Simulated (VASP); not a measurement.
A run of VASP 6.6.1 is set up as follows.

File INCAR:

```
SYSTEM = C
  ALGO = Normal
  EDIFF = 1E-7
  EDIFFG = -0.04
  ENCUT = 1300
  GGA = PE
  GGA_COMPAT = .FALSE.
  IBRION = 2
  ISIF = 3
  ISMEAR = 0
  LASPH = .TRUE.
  LCHARG = .FALSE.
  LREAL = .FALSE.
  LWAVE = .FALSE.
  NELM = 120
  NELMIN = 4
  NSW = 90
  PREC = Accurate
  SIGMA = 0.1
```

KPOINTS

```
k-points
0
G
  8 4 4
  0 0 0
```

File POSCAR:

```
C
1.0
    2.3126410300      0.0000000000      0.0000000000
    0.0000000000      3.9722064200      0.0000000000
    0.0000000000      0.0000000000      4.1872012300
C
8
Direct
    0.1439704100      0.5629558500      0.1590805600
    0.1439704100      0.9370441500      0.6590805600
    0.6439704100      0.0629558500      0.8409194400
    0.3560295900      0.9370441500      0.1590805600
    0.8560295900      0.0629558500      0.3409194400
    0.8560295900      0.4370441500      0.8409194400
    0.6439704100      0.4370441500      0.3409194400
    0.3560295900      0.5629558500      0.6590805600
```

Potentials or basis: VASP PAW PBE potentials, release 64 (C_h).

Run with:

```console
$ cat potpaw_PBE.64/C_h/POTCAR > POTCAR
$ mpirun -np 1 vasp_std > vasp.out
```

(1) Estimate the relaxed cell.

(2) What does it give for the relaxed volume?

(3) Estimate the space group after relaxing (to 0.1 Å).

(4) Estimate the band gap on the k mesh.

## Answers

(1) a = 2.466 Å, b = 6.235 Å, c = 4.265 Å, α = 90.00°, β = 90.00°, γ = 90.00°.

(2) 8.19 Å³/atom.

(3) Fmmm (No. 69).

(4) zero (bands 16 and 17 overlap by 0.21 eV).

Caveat: the k points lie up to 0.37 Å⁻¹ apart in the final cell; the volume moved by over 15 % at a fixed basis, so the end points are rough; this functional lacks dispersion, which binds layers or chains, so the pressure and a relaxed spacing across them are unreliable.

The PBE cell relaxation behind this (8 atoms in its input) took 28 min on one MPI rank of AMD EPYC 9R14 (Zen 4). The host was shared with other jobs, which can slow a run.
